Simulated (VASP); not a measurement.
Crystal: CaSe.

```
Ca Se
1.0
     0.00000    2.96753    2.96753
     2.96753    0.00000    2.96753
     2.96753    2.96753    0.00000
Ca Se
1 1
Direct
  0.00000 0.00000 0.00000
  0.50000 0.50000 0.50000
```

Base run:

```yaml
Program: VASP 6.6.1
Functional: PBE
Potentials_or_basis: VASP PAW PBE potentials, release 64 (Ca_sv, Se)
Cutoff: 500 eV
k_mesh: 5 × 5 × 5
Occupations: gaussian, width 0.01 eV
Spin: no spin polarisation
```

Its results: band gap on the k mesh 2.16 eV (least direct gap 3.04 eV); pressure 0.8 GPa.

**Question.** The run is repeated on the same cell with these changes: k mesh from 5 × 5 × 5 to 2 × 2 × 2. What comes out?

**Answer.** Band gap on the k mesh 1.86 eV (least direct gap 2.81 eV); pressure 3.9 GPa.

Caveats: some runs use coarse meshes; an odd mesh through Γ misses points on the zone boundary, where band edges can lie (at least some runs).

Of two timed runs behind this (PBE single point; inputs of 2 atoms), the shorter took 4.8 s of wall time and the longer 8.5 s, on one MPI rank of AMD EPYC 7R13 (Zen 3). Launch command: `mpirun -np 1 vasp_std > vasp.out`. The hosts were shared with other jobs.
